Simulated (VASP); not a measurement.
# Al2O3 (R3m) in VASP: further runs

Runs on Al2O3. Level: PBE. Tasks: single point.

Program: VASP 6.6.1. These are calculated values, not measurements. Logs are shortened: lines on timing, memory, paths and dates and some standing lists are left out, and cuts for length are marked.

**1. The cell of the first run**

Symmetry: R3m, No. 160, trigonal system. The conventional cell has a = 3.002 Å, b = 3.002 Å, c = 17.646 Å, α = 90.00°, β = 90.00°, γ = 120.00°. Within 2.3 Å of Al (site symmetry 3m) lie 5 O at 1.73 to 2.00 Å. Within 2.6 Å of Al (site symmetry 3m) lie 6 O at 1.97 to 1.99 Å. Within 2.7 Å of O (site symmetry 3m) lie 4 Al at 1.97 to 2.00 Å and 6 O at 2.59 to 2.62 Å. Within 2.7 Å of O (site symmetry 3m) lie 4 Al at 1.96 to 1.99 Å and 6 O at 2.59 to 2.63 Å. O (site symmetry 3m) has 3 Al at 1.73 Å within 2.3 Å.

**2. Single point, PBE**

Contents of INCAR:

```
PREC     = Accurate       # precision mode
ENCUT    = 600            # plane-wave cutoff, eV
EDIFF    = 1E-6           # SCF threshold, eV
ISMEAR   = -1             # smearing method
SIGMA    = 0.05           # smearing width, eV
LREAL    = F              # projectors in reciprocal space
LASPH    = T              # aspherical terms in the spheres
NELM     = 120            # most SCF steps
ALGO     = Normal         # electronic algorithm
ISIF     = 2              # what is computed and relaxed
LWAVE    = F              # write WAVECAR
LCHARG   = F              # write CHGCAR
GGA      = PE             # functional
NBANDS   = 20             # bands
GGA_COMPAT= F
```

Contents of KPOINTS:

```
Automatic mesh
0
Gamma
  9 9 9
```

Contents of POSCAR:

```
Al2O3
1.0
    1.5008432480      0.8665122532      5.8820480556
   -1.5008432480      0.8665122532      5.8820480556
    0.0000000000     -1.7330245065      5.8820480556
Al O
2 3
Direct
    0.3068683373      0.3068683373      0.3068683373
    0.8068731403      0.8068731403      0.8068731403
    0.1936541520      0.1936541520      0.1936541520
    0.4176798336      0.4176798336      0.4176798336
    0.9719235168      0.9719235168      0.9719235168
```

Potentials or basis: VASP PAW PBE potentials, release 64 (Al, O).

Command:

```bash
cat potpaw_PBE.64/Al/POTCAR potpaw_PBE.64/O/POTCAR > POTCAR
mpirun -np 1 vasp_std > vasp.out
```

OUTCAR:

```text
PREC = Accurate
   ENCUT = 600
   EDIFF = 1E-6
   ISMEAR = -1
   LREAL = F
   LASPH = T
   NELM = 120
   ISIF = 2
   GGA = PE

 ion  position               nearest neighbor table
   1  0.307  0.307  0.307-   5 1.73   5 1.73   5 1.73   4 1.96   3 2.00
   2  0.807  0.807  0.807-   3 1.97   3 1.97   3 1.97   4 1.99   4 1.99   4 1.99
   3  0.194  0.194  0.194-   2 1.97   2 1.97   2 1.97   1 2.00
   4  0.418  0.418  0.418-   1 1.96   2 1.99   2 1.99   2 1.99
   5  0.972  0.972  0.972-   1 1.73   1 1.73   1 1.73

  LATTYP: Found a trigonal (rhomboedric) cell.
 ALAT       =     6.1320358176
 COS(alpha) =     0.8801904874

  Lattice vectors:

 A1 = (   1.5008432480,   0.8665122532,   5.8820480556)
 A2 = (  -1.5008432480,   0.8665122532,   5.8820480556)
 A3 = (   0.0000000000,  -1.7330245065,   5.8820480556)

Analysis of symmetry for initial positions (statically):
=====================================================================
 Subroutine PRICEL returns:
 Original cell was already a primitive cell.

 Routine SETGRP: Setting up the symmetry group for a
 trigonal (rhombohedral) supercell.

 Subroutine GETGRP returns: Found  6 space group operations
 (whereof  6 operations were pure point group operations)
 out of a pool of 12 trial point group operations.

The static configuration has the point symmetry C_3v.

Analysis of symmetry for dynamics (positions and initial velocities):
=====================================================================
 Subroutine PRICEL returns:
 Original cell was already a primitive cell.

 Routine SETGRP: Setting up the symmetry group for a
 trigonal (rhombohedral) supercell.

 Subroutine GETGRP returns: Found  6 space group operations
 (whereof  6 operations were pure point group operations)
 out of a pool of 12 trial point group operations.

The dynamic configuration has the point symmetry C_3v.

 Subroutine INISYM returns: Found  6 space group operations
 (whereof  6 operations are pure point group operations),
 and found     1 'primitive' translations

----------------------------------------------------------------------------------------

                                     Primitive cell

  volume of cell :      45.8976

  direct lattice vectors                    reciprocal lattice vectors
     1.500843248  0.866512253  5.882048056     0.333146050  0.192341962  0.056669604
    -1.500843248  0.866512253  5.882048056    -0.333146050  0.192341962  0.056669604
     0.000000000 -1.733024507  5.882048056     0.000000000 -0.384683923  0.056669604

  length of vectors
     6.132035818  6.132035818  6.132035818     0.388835653  0.388835653  0.388835653

  position of ions in fractional coordinates (direct lattice)
     0.306868337  0.306868337  0.306868337
     0.806873140  0.806873140  0.806873140
     0.193654152  0.193654152  0.193654152
     0.417679834  0.417679834  0.417679834
     0.971923517  0.971923517  0.971923517

  ion indices of the primitive-cell ions
   primitive index   ion index
                 1           1
                 2           2
                 3           3
                 4           4
                 5           5

----------------------------------------------------------------------------------------

 KPOINTS: Automatic mesh

Automatic generation of k-mesh.
 Grid dimensions read from file:
 generate k-points for:    9    9    9

 Generating k-lattice:

  Cartesian coordinates                     Fractional coordinates (reciprocal lattice)
     0.037016228  0.021371329  0.006296623     0.111111111  0.000000000  0.000000000
    -0.037016228  0.021371329  0.006296623     0.000000000  0.111111111  0.000000000
     0.000000000 -0.042742658  0.006296623     0.000000000  0.000000000  0.111111111

  Length of vectors
     0.043203961  0.043203961  0.043203961

  Shift w.r.t. Gamma in fractional coordinates (k-lattice)
     0.000000000  0.000000000  0.000000000

 Subroutine IBZKPT returns following result:
 ===========================================

 Found     85 irreducible k-points:

 Following reciprocal coordinates:
            Coordinates               Weight
  0.000000  0.000000  0.000000      1.000000
  0.111111 -0.000000 -0.000000      6.000000
  0.222222  0.000000 -0.000000      6.000000
  0.333333  0.000000 -0.000000      6.000000
  0.444444  0.000000 -0.000000      6.000000
  0.111111  0.111111 -0.000000      6.000000
[... 16 lines left out ...]
 -0.333333  0.333333  0.000000      6.000000
  0.444444  0.444444 -0.000000      6.000000
 [... further k-points ...]
   k-points           NKPTS =     85   k-points in BZ     NKDIM =     85   number of bands    NBANDS=     20
   number of dos      NEDOS =    301   number of ions     NIONS =      5
   total plane-waves  NPLWV = 125000
   dimension x,y,z NGX =    50 NGY =   50 NGZ =   50
   dimension x,y,z NGXF=   100 NGYF=  100 NGZF=  100
   ions per type =               2   3
   NGX,Y,Z   is equivalent  to a cutoff of  13.56, 13.56, 13.56 a.u.
   NGXF,Y,Z  is equivalent  to a cutoff of  27.11, 27.11, 27.11 a.u.
 SYSTEM =  unknown system
   PREC   = accura    normal or accurate (medium, high low for compatibility)
   ISTART =      0    job   : 0-new  1-cont  2-samecut
   ICHARG =      2    charge: 1-file 2-atom 10-const
   ISPIN  =      1    spin polarized calculation?
   LNONCOLLINEAR =      F non collinear calculations
   LSORBIT =      F    spin-orbit coupling
   LASPH  =      T    aspherical Exc in radial PAW
   ENCUT  =  600.0 eV  44.10 Ry    6.64 a.u.  12.25 12.25 12.25*2*pi/ulx,y,z
   NELM   =    120;   NELMIN=  2; NELMDL= -5     # of ELM steps
   EDIFF  = 0.1E-05   stopping-criterion for ELM
   LREAL  =      F    real-space projection
   EDIFFG = 0.1E-04   stopping-criterion for IOM
   NSW    =      0    number of steps for IOM
   IBRION =     -1    ionic relax: 0-MD 1-quasi-New 2-CG
   NFREE  =      0    steps in history (QN), initial steepest desc. (CG)
   ISIF   =      2    stress and relaxation
   ISYM   =      2    0-nonsym 1-usesym 2-fastsym
   POTIM  = 0.5000    time-step for ionic-motion
   TEBEG  =    0.0;   TEEND  =   0.0 temperature during run
   PSTRESS=    0.0 pullay stress
   NELECT =      24.0000    total number of electrons
   NUPDOWN=      -1.0000    fix difference up-down
   EMIN   =  10.00;   EMAX   =-10.00  energy-range for DOS
   EFERMI =   0.00;   METHOD = LEGACY
   ISMEAR =    -1;   SIGMA  =   0.05  broadening in eV -4-tet -1-fermi 0-gaus
   EFERMI_NEDOS =   21; number of points for ismear=-14 and -15
   IALGO  =     38    algorithm
   IMIX   =      4    mixing-type and parameters
     AMIX     =   0.40;   BMIX     =  1.00
     AMIX_MAG =   1.60;   BMIX_MAG =  1.00
  volume/ion in A,a.u.               =       9.18        61.95
  Fermi-wavevector in a.u.,A,eV,Ry     =   1.318910  2.492379 23.667669  1.739525
  Thomas-Fermi vector in A             =   2.448846
   LORBIT       =      0    0 simple, 1 ext, 2 COOP (PROOUT), +10 PAW based schemes
   GGA     = PE    functional components
   LHFCALC =     F    Hartree Fock is set to
   AEXX    =    0.0000 exact exchange contribution
   IVDW    =     0    specifies the selected vdW correction
   LEPSILON=     F    determine dielectric tensor
   LRPA    =     F    only Hartree local field effects (RPA)
 non-spin polarized calculation
  energy-cutoff  :      600.00
  volume of cell :       45.90
 maximum number of plane-waves:      1552
 NGX is ok and might be reduce to    50
   NGX = 25   NGY = 25   NGZ = 25

 number of electron      23.9999999 magnetization

 Free energy of the ion-electron system (eV)
  ---------------------------------------------------
  ext. energy  EPLUGINS =         0.00000000
  ---------------------------------------------------
  free energy    TOTEN  =       -36.94014995 eV

  energy without entropy =      -36.94014995  energy(sigma->0) =      -36.94014995

 E-fermi :   6.9635     XC(G=0): -11.2562

 val. band max:        6.0674557488   @ k =   0.0000   0.0000   0.0000
 cond. band min:      10.2650605969   @ k =   0.0000   0.0000   0.0000
 fundamental gap:      4.1976048481
 Fermi energy:         6.9634578356

 k-point     1 :       0.0000    0.0000    0.0000
  band No.  band energies     occupation
      1     -13.7158      2.00000
      2     -11.9408      2.00000
      3     -10.7442      2.00000
      4       1.1415      2.00000
      5       1.6030      2.00000
      6       2.1241      2.00000
[... 12 lines left out ...]
     19      20.1143      0.00000
     20      20.1143      0.00000

 k-point     2 :       0.1111   -0.0000   -0.0000
  band No.  band energies     occupation
      1     -13.5954      2.00000
      2     -11.8635      2.00000
      3     -10.6931      2.00000
      4       0.7918      2.00000
      5       1.5389      2.00000
      6       2.0504      2.00000
[... 12 lines left out ...]
     19      19.8562      0.00000
     20      20.4310      0.00000

 k-point     3 :       0.2222    0.0000   -0.0000
  band No.  band energies     occupation
      1     -13.2688      2.00000
      2     -11.6509      2.00000
      3     -10.5801      2.00000
      4       0.0332      2.00000
      5       1.2459      2.00000
      6       1.8724      2.00000
[... 12 lines left out ...]
     19      20.0120      0.00000
     20      20.3189      0.00000

 k-point     4 :       0.3333    0.0000   -0.0000
  band No.  band energies     occupation
      1     -12.8497      2.00000
      2     -11.3586      2.00000
      3     -10.5081      2.00000
      4      -0.7736      2.00000
      5       0.8241      2.00000
      6       1.5728      2.00000
[... 12 lines left out ...]
     19      19.7770      0.00000
     20      21.0232      0.00000

 k-point     5 :       0.4444    0.0000   -0.0000
  band No.  band energies     occupation
      1     -12.5403      2.00000
      2     -11.0887      2.00000
      3     -10.5509      2.00000
      4      -1.2835      2.00000
      5       0.5121      2.00000
      6       1.1048      2.00000
[... 12 lines left out ...]
     19      20.0357      0.00000
     20      20.9117      0.00000

 k-point     6 :       0.1111    0.1111   -0.0000
  band No.  band energies     occupation
      1     -13.5899      2.00000
      2     -11.8847      2.00000
      3     -10.6754      2.00000
      4       0.7570      2.00000
      5       1.5371      2.00000
      6       2.0471      2.00000
[... 12 lines left out ...]
     19      19.8962      0.00000
     20      20.4555      0.00000

 k-point     7 :       0.2222    0.1111   -0.0000
  band No.  band energies     occupation
      1     -13.3621      2.00000
      2     -11.7523      2.00000
      3     -10.5840      2.00000
      4       0.3037      2.00000
      5       1.2982      2.00000
      6       1.7717      2.00000
[... 12 lines left out ...]
     19      19.7106      0.00000
     20      20.4201      0.00000
[... 277 lines left out ...]
 k-point    20 :       0.3333    0.3333   -0.0000
  band No.  band energies     occupation
      1     -12.8277      2.00000
      2     -11.4280      2.00000
      3     -10.4612      2.00000
      4      -0.6931      2.00000
      5       0.6845      2.00000
      6       1.4248      2.00000
[... 12 lines left out ...]
     19      19.3166      0.00000
     20      20.7513      0.00000

 k-point    21 :       0.4444    0.3333   -0.0000
  band No.  band energies     occupation
      1     -12.6067      2.00000
      2     -11.2140      2.00000
      3     -10.4922      2.00000
      4      -0.9125      2.00000
      5       0.4754      2.00000
      6       1.0021      2.00000
[... 12 lines left out ...]
     19      19.2407      0.00000
     20      20.8786      0.00000

 k-point    22 :      -0.4444    0.3333    0.0000
  band No.  band energies     occupation
      1     -12.4141      2.00000
      2     -10.9432      2.00000
      3     -10.5890      2.00000
      4      -0.8330      2.00000
      5       0.1609      2.00000
      6       0.8167      2.00000
[... 12 lines left out ...]
     19      19.4709      0.00000
     20      20.6138      0.00000

 k-point    23 :      -0.3333    0.3333    0.0000
  band No.  band energies     occupation
      1     -12.3387      2.00000
      2     -10.7587      2.00000
      3     -10.6974      2.00000
      4      -0.4895      2.00000
      5      -0.3437      2.00000
      6       0.8974      2.00000
[... 12 lines left out ...]
     19      20.0228      0.00000
     20      20.2782      0.00000

 k-point    24 :       0.4444    0.4444   -0.0000
  band No.  band energies     occupation
      1     -12.5272      2.00000
      2     -11.1135      2.00000
      3     -10.5458      2.00000
      4      -1.1885      2.00000
      5       0.2065      2.00000
      6       1.2635      2.00000
[... 12 lines left out ...]
     19      19.3455      0.00000
     20      21.2347      0.00000

 [... further k-points ...]

------------------------ aborting loop because EDIFF is reached ----------------------------------------

  FORCE on cell =-STRESS in cart. coord.  units (eV):
  Direction    XX          YY          ZZ          XY          YZ          ZX
  --------------------------------------------------------------------------------------
  -------------------------------------------------------------------------------------
  Total        1.6095784      1.6095784     -0.4221560      0.0000000      0.0000000      0.0000000
  in kB       56.1866146     56.1866146    -14.7364784      0.0000000      0.0000000      0.0000000
  external PRESSURE =      32.5455836 kB  Pullay stress =       0.0000000 kB

 VOLUME and BASIS-vectors are now :
 -----------------------------------------------------------------------------
  energy-cutoff  :      600.00
  volume of cell :       45.90
      direct lattice vectors                 reciprocal lattice vectors
     1.500843248  0.866512253  5.882048056     0.333146050  0.192341962  0.056669604
    -1.500843248  0.866512253  5.882048056    -0.333146050  0.192341962  0.056669604
     0.000000000 -1.733024507  5.882048056     0.000000000 -0.384683923  0.056669604

 POSITION                                       TOTAL-FORCE (eV/Angst)
 -----------------------------------------------------------------------------------
      0.00000     -0.00000      5.41504         0.000000     -0.000000      0.006596
      0.00000     -0.00000     14.23820         0.000000     -0.000000      0.004328
      0.00000     -0.00000      3.41725         0.000000      0.000000     -0.006402
      0.00000     -0.00000      7.37044         0.000000      0.000000     -0.001803
      0.00000     -0.00000     17.15070         0.000000      0.000000     -0.002719
 -----------------------------------------------------------------------------------
    total drift:                                0.000000     -0.000000     -0.000343

  FREE ENERGIE OF THE ION-ELECTRON SYSTEM (eV)
  ---------------------------------------------------
  free  energy   TOTEN  =       -36.9401499457 eV

  energy  without entropy=      -36.9401499456  energy(sigma->0) =      -36.94014995
```

Run time: 2.5 min. Hardware: 1 thread of Intel Xeon 6975P-C (Granite Rapids), shared host; peak memory 0.35 GiB.

What came out:

```yaml
Free_energy: -36.9401 eV
Pressure: 3.3 GPa
Largest_force: 0.007 eV/Å
Band_gap_on_the_k_mesh: 4.20 eV
```

Forces on the atoms (eV/Å):
```
Al   0.000  0.000  0.007
Al   0.000  0.000  0.004
O    0.000  0.000 -0.006
O    0.000  0.000 -0.002
O    0.000  0.000 -0.003
```

Stress tensor (GPa, compression positive):
```
 5.62  0.00  0.00
 0.00  5.62  0.00
 0.00  0.00 -1.47
```

Levels at points of the mesh, in eV from the valence-band top:
| k point | band 9 | band 10 | band 11 | band 12 | band 13 | band 14 | band 15 | band 16 |
| --- | --- | --- | --- | --- | --- | --- | --- | --- |
| (0.00, 0.00, 0.00) | -1.70 | -0.88 | -0.88 | 0.00 | 4.20 | 7.64 | 7.81 | 12.54 |

Caveat: the cell stands under pressure; an odd mesh through Γ misses points on the zone boundary, where band edges can lie.

(Part 1 of 2 ends here.)
